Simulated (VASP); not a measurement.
A run of VASP 6.6.1:

The input INCAR:

```
SYSTEM = Hf2Mg
PREC = Accurate
ENCUT = 600
EDIFF = 1E-7
ISMEAR = 0
SIGMA = 0.1
LREAL = .FALSE.
LASPH = .TRUE.
NELM = 120
ALGO = Normal
ISIF = 3
LWAVE = .FALSE.
LCHARG = .FALSE.
GGA = PE
IBRION = 2
NSW = 90
EDIFFG = -0.04
GGA_COMPAT = .FALSE.
NELMIN = 4
```

The input KPOINTS:

```
regular mesh
0
G
  6 6 4
  0 0 0
```

File POSCAR:

```
Hf2Mg
1.0
    3.8695607482      0.0000000000      0.0000000000
   -1.9347803741      3.3511379095      0.0000000000
    0.0000000000      0.0000000000      4.1780971534
Mg Hf
1 2
Direct
    0.0000000000      0.0000000000      0.0000000000
    0.3333333333      0.6666666667      0.5000000000
    0.6666666667      0.3333333333      0.5000000000
```

Potentials or basis: VASP PAW PBE potentials, release 64 (Mg, Hf_pv).

Launch:

```console
$ cat potpaw_PBE.64/Mg/POTCAR potpaw_PBE.64/Hf_pv/POTCAR > POTCAR
$ mpirun -np 1 vasp_std > vasp.out
```

Hardware: 1 thread of Intel Xeon 8481C, with other jobs on the host.

**Question.** Estimate the wall time of this run.

**Answer.** It took 2.9 min on 1 thread of Intel Xeon 8481C, on a shared host, peak memory 0.21 GiB. Counts: scf iterations 157, k points 21, ion steps 13.
